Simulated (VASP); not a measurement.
# Ti (P6_3/mmc) in VASP: electric field gradients with PBEsol

Aim: the electric field gradients of Ti with PBEsol.

Program: VASP 6.6.1. These are calculated values, not measurements. Logs are shortened: lines on timing, memory, paths and dates and some standing lists are left out, and cuts for length are marked.

### Step 1. The cell of the first run

Symmetry: P6_3/mmc, No. 194, hexagonal system. Conventional cell: a = 2.950 Å, b = 2.950 Å, c = 4.686 Å, α = 90.00°, β = 90.00°, γ = 120.00°. Within 3.8 Å of Ti (site symmetry -6m2) lie 12 Ti at 2.90 to 2.95 Å.

### Step 2. Electric field gradients, PBEsol

Contents of INCAR:

```
SYSTEM = Ti
PREC     = Accurate       ! precision mode
ENCUT    = 520            ! plane-wave cutoff, eV
EDIFF    = 1E-8           ! SCF threshold, eV
ISMEAR   = -1             ! smearing method
SIGMA    = 0.05           ! smearing width, eV
LREAL    = .False.        ! projectors in reciprocal space
LASPH    = .True.         ! aspherical terms in the spheres
NELM     = 60             ! most SCF steps
ALGO     = Normal         ! electronic algorithm
ISIF     = 2              ! what is computed and relaxed
LWAVE    = .False.        ! write WAVECAR
LCHARG   = .False.        ! write CHGCAR
GGA      = PS             ! functional
LEFG     = .True.       
NBANDS   = 19             ! bands
```

Contents of KPOINTS:

```
Automatic mesh
0
Gamma
  14 14 8
  0 0 0
```

Contents of POSCAR:

```
Ti
1.0
    2.9499978604      0.0000000000      0.0000000000
   -1.4749989302      2.5547730882      0.0000000000
    0.0000000000      0.0000000000      4.6860000000
Ti
2
Direct
    0.3333333333      0.6666666667      0.2500000000
    0.6666666667      0.3333333333      0.7500000000
```

Potentials or basis: VASP PAW PBE potentials, release 64 (Ti_sv).

Launch:

```
cat potpaw_PBE.64/Ti_sv/POTCAR > POTCAR
mpirun -np 1 vasp_std > vasp.out
```

OUTCAR:

```text
SYSTEM = Ti
   PREC = Accurate
   ENCUT = 520
   EDIFF = 1E-8
   ISMEAR = -1
   LREAL = .False.
   LASPH = .True.
   NELM = 60
   ISIF = 2
   GGA = PS

 ion  position               nearest neighbor table
   1  0.333  0.667  0.250-   2 2.90   2 2.90   2 2.90   2 2.90   2 2.90   2 2.90
   2  0.667  0.333  0.750-   1 2.90   1 2.90   1 2.90   1 2.90   1 2.90   1 2.90

  LATTYP: Found a hexagonal cell.
 ALAT       =     2.9499978604
 C/A-ratio  =     1.5884757284

  Lattice vectors:

 A1 = (   2.9499978604,   0.0000000000,   0.0000000000)
 A2 = (  -1.4749989302,   2.5547730882,   0.0000000000)
 A3 = (   0.0000000000,   0.0000000000,   4.6860000000)

Analysis of symmetry for initial positions (statically):
=====================================================================
 Subroutine PRICEL returns:
 Original cell was already a primitive cell.

 Routine SETGRP: Setting up the symmetry group for a
 hexagonal supercell.

 Subroutine GETGRP returns: Found 24 space group operations
 (whereof 12 operations were pure point group operations)
 out of a pool of 24 trial point group operations.

The static configuration has the point symmetry D_3d.
 The point group associated with its full space group is D_6h.

Analysis of symmetry for dynamics (positions and initial velocities):
=====================================================================
 Subroutine PRICEL returns:
 Original cell was already a primitive cell.

 Routine SETGRP: Setting up the symmetry group for a
 hexagonal supercell.

 Subroutine GETGRP returns: Found 24 space group operations
 (whereof 12 operations were pure point group operations)
 out of a pool of 24 trial point group operations.

The dynamic configuration has the point symmetry D_3d.
 The point group associated with its full space group is D_6h.

 Subroutine INISYM returns: Found 24 space group operations
 (whereof 12 operations are pure point group operations),
 and found     1 'primitive' translations

----------------------------------------------------------------------------------------

                                     Primitive cell
[... 123 lines left out ...]
  energy-cutoff  :      520.00
  volume of cell :       35.32
 maximum number of plane-waves:       978
 NGX is ok and might be reduce to    24

 number of electron      24.0000001 magnetization

 Free energy of the ion-electron system (eV)
  ---------------------------------------------------
  ext. energy  EPLUGINS =         0.00000000
  ---------------------------------------------------
  free energy    TOTEN  =       -16.64948156 eV

  energy without entropy =      -16.63264046  energy(sigma->0) =      -16.64106101

 E-fermi :   8.0337     XC(G=0): -11.5564

 val. band max:        8.0213583752   @ k =   0.0714   0.0000   0.5000
 cond. band min:       8.0407716579   @ k =   0.2857   0.2857   0.3750
 fundamental gap:      0.0194132827
 Fermi energy:         8.0336972335

 k-point     1 :       0.0000    0.0000    0.0000
  band No.  band energies     occupation
      1     -48.6209      2.00000
      2     -48.4918      2.00000
      3     -25.2942      2.00000
      4     -24.6725      2.00000
      5     -24.6725      2.00000
      6     -24.6171      2.00000
[... 505 lines left out ...]
      6     -24.9116      2.00000
[... 11 lines left out ...]
     18      11.2636      0.00000
     19      13.5979      0.00000

 [... further k-points ...]

------------------------ aborting loop because EDIFF is reached ----------------------------------------

  FORCE on cell =-STRESS in cart. coord.  units (eV):
  Direction    XX          YY          ZZ          XY          YZ          ZX
  --------------------------------------------------------------------------------------
  -------------------------------------------------------------------------------------
  Total       -1.3013290     -1.3013290     -1.4199780      0.0000000     -0.0000000      0.0000000
  in kB      -59.0366064    -59.0366064    -64.4192842      0.0000000     -0.0000000      0.0000000
  external PRESSURE =     -60.8308324 kB  Pullay stress =       0.0000000 kB

 VOLUME and BASIS-vectors are now :
 -----------------------------------------------------------------------------
  energy-cutoff  :      520.00
  volume of cell :       35.32
      direct lattice vectors                 reciprocal lattice vectors
     2.949997860  0.000000000  0.000000000     0.338983297  0.195712098  0.000000000
    -1.474998930  2.554773088  0.000000000     0.000000000  0.391424195  0.000000000
     0.000000000  0.000000000  4.686000000     0.000000000  0.000000000  0.213401622

 POSITION                                       TOTAL-FORCE (eV/Angst)
 -----------------------------------------------------------------------------------
     -0.00000      1.70318      1.17150         0.000000      0.000000      0.000000
      1.47500      0.85159      3.51450        -0.000000     -0.000000      0.000000
 -----------------------------------------------------------------------------------
    total drift:                               -0.000000      0.000000     -0.000000

  FREE ENERGIE OF THE ION-ELECTRON SYSTEM (eV)
  ---------------------------------------------------
  free  energy   TOTEN  =       -16.6494815637 eV

  energy  without entropy=      -16.6326404556  energy(sigma->0) =      -16.64106101

 Electric field gradients (V/A^2)
---------------------------------------------------------------------
 ion       V_xx      V_yy      V_zz      V_xy      V_xz      V_yz
---------------------------------------------------------------------
   1      -8.295    -8.295    16.590    -0.000     0.000    -0.000
   2      -8.295    -8.295    16.590    -0.000    -0.000     0.000
---------------------------------------------------------------------

 Electric field gradients after diagonalization (V/A^2)
 (convention: |V_zz| > |V_xx| > |V_yy|)
----------------------------------------------------------------------
 ion       V_xx      V_yy      V_zz     asymmetry (V_yy - V_xx)/ V_zz
----------------------------------------------------------------------
   1      -8.295    -8.295    16.590       0.000
   2      -8.295    -8.295    16.590       0.000
----------------------------------------------------------------------

           NMR quadrupolar parameters

 Cq : quadrupolar parameter    Cq=e*Q*V_zz/h
 eta: asymmetry parameters     (V_yy - V_xx)/ V_zz
 Q  : nuclear electric quadrupole moment in mb (millibarn)
----------------------------------------------------------------------
 ion       Cq(MHz)       eta       Q (mb)
----------------------------------------------------------------------
   1       0.040       0.000       1.000
   2       0.040       0.000       1.000
----------------------------------------------------------------------
```

Wall time 40 s (1 thread of Intel Xeon Platinum 8488C (Sapphire Rapids), shared host); peak memory 0.19 GiB.

What came out:

- Free energy: -16.6495 eV
- Pressure: -6.1 GPa
- Band gap on the k mesh: zero (bands 12 and 13 overlap by 1.03 eV)
- Largest electric field gradient by atom: Ti +16.6 V/Å²

Levels at points of the mesh, in eV from the Fermi level:
| k point | band 8 | band 9 | band 10 | band 11 | band 12 | band 13 | band 14 | band 15 | band 16 | band 17 |
| --- | --- | --- | --- | --- | --- | --- | --- | --- | --- | --- |
| (0.00, 0.00, 0.00) | -32.61 | -6.17 | -2.65 | 0.71 | 0.77 | 0.77 | 0.86 | 1.25 | 1.25 | 1.60 |
| (0.50, 0.00, 0.00) | -32.68 | -2.32 | -2.11 | -1.81 | -0.62 | 0.48 | 0.60 | 1.14 | 3.30 | 3.50 |
| (0.00, 0.00, 0.50) | -32.66 | -4.34 | -4.34 | 0.08 | 0.08 | 0.68 | 0.68 | 0.68 | 0.68 | 2.75 |
| (0.50, 0.00, 0.50) | -32.76 | -2.51 | -2.51 | -0.80 | -0.80 | 1.29 | 1.29 | 1.70 | 1.70 | 3.43 |

Electric field gradients, principal values (V/Å²):
| atom | least | middle | greatest (by size) |
| --- | --- | --- | --- |
| 1 Ti | -8.295 | -8.295 | 16.590 |
| 2 Ti | -8.295 | -8.295 | 16.590 |

Caveat: the cell stands under tension; without QUAD_EFG the Cq values of the log hold for a quadrupole moment of 1 mb, not for the nuclei; the PAW data sets were made with another functional, which shifts forces and pressure a little.
